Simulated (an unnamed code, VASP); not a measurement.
AlN: VASP beside the unnamed code

Contents of INCAR:

```
PREC = Accurate
ENCUT = 520
EDIFF = 1E-7
ISMEAR = 0
SIGMA = 0.05
LREAL = F
LASPH = T
NELM = 100
ALGO = Normal
ISIF = 2
LWAVE = F
LCHARG = T
GGA = PE
LELF = T
LVHAR = T
NBANDS = 26
```

Contents of KPOINTS:

```
regular mesh
0
Gamma
  6 6 6
```

POSCAR

```
AlN
1.0
    4.4025164325      0.0000000000      0.0000000000
    0.0000000000     -4.4025164325      0.0000000000
    0.0000000000      0.0000000000     -4.4025164325
Al N
4 4
Direct
   -0.0404747856      0.0000000000     -0.0404747856
    0.5000000000      0.5000000000      0.0000000000
    0.5000000000      0.0000000000      0.5000000000
    0.0000000000      0.5000000000      0.5000000000
    0.7500000000      0.7500000000      0.7500000000
    0.2500000000      0.2500000000      0.7500000000
    0.2500000000      0.7500000000      0.2500000000
    0.7500000000      0.2500000000      0.2500000000
```

Input for the unnamed code:

```yaml
crystal:
  lattice:
    - [4.4025164325, 0.0, 0.0]
    - [0.0, -4.4025164325, 0.0]
    - [0.0, 0.0, -4.4025164325]
  atoms:
    - { symbol: Al, position: [-0.0404747856, 0.0, -0.0404747856] }
    - { symbol: Al, position: [0.5, 0.5, 0.0] }
    - { symbol: Al, position: [0.5, 0.0, 0.5] }
    - { symbol: Al, position: [0.0, 0.5, 0.5] }
    - { symbol: "N", position: [0.75, 0.75, 0.75] }
    - { symbol: "N", position: [0.25, 0.25, 0.75] }
    - { symbol: "N", position: [0.25, 0.75, 0.25] }
    - { symbol: "N", position: [0.75, 0.25, 0.25] }
basis:
  ecutwfc: 420
kpoints:
  mp_grid: { grid: [6, 6, 6] }
hamiltonian:
  xc: pbe
  pseudopotentials: { kind: paw, paw: { folder: soft_1 } }
scf:
  occupations: { method: gaussian, width: 0.05 }
output:
  forces: true
  stress: true
  eigenvalues: true
```

Alike in both runs: task single point; functional PBE; k mesh 6 × 6 × 6; occupations gaussian, width 0.05 eV; no spin polarisation.

|  | VASP | unnamed code |
| --- | --- | --- |
| version | VASP 6.6.1 | unnamed code |
| potentials or method | VASP PAW PBE potentials, release 64 (Al, N) | scalar-relativistic, plane waves, PAW |
| plane-wave cutoff (eV) | 520 | 420 |
| valence electrons in the cell | 32 | 32 |

VASP gave:

```
gap on the k mesh at the Fermi level (eV)                     : 2.25
least direct gap on the mesh (eV)                             : 2.25
pressure (GPa)                                                : 2.0
traceless stress, the component that is largest in VASP (GPa) : 3.30
rms of the force components (eV/Å)                            : 1.390
```

**Question.** Which values does the unnamed code return?

**Answer.** gap on the k mesh at the Fermi level (eV): 2.25; least direct gap on the mesh (eV): 2.25; pressure (GPa): 2.2; traceless stress, the component that is largest in VASP (GPa): 3.28; rms of the force components (eV/Å): 1.388.

Atom by atom the forces differ by 0.004 eV/Å (rms over components).

How long it took:

|  | VASP | unnamed code |
| --- | --- | --- |
| wall time | not given | 13 s |
| run on | 1 core | 2 threads |
| processor | Intel Xeon Platinum 8375C (Ice Lake) | Arm Neoverse N1 |
| launch command | `mpirun -np 1 vasp_std > vasp.out` | `dft run input.yaml --threads 2 --pin off --max-ram 4096MiB --backend cpu --events-out ev --progress --plain --runs-dir out` |

Each time is that of a single run on a shared host, so it is rough. A time includes anything else that the run computed. The unnamed code was a development build. These times show the scale of the cost.
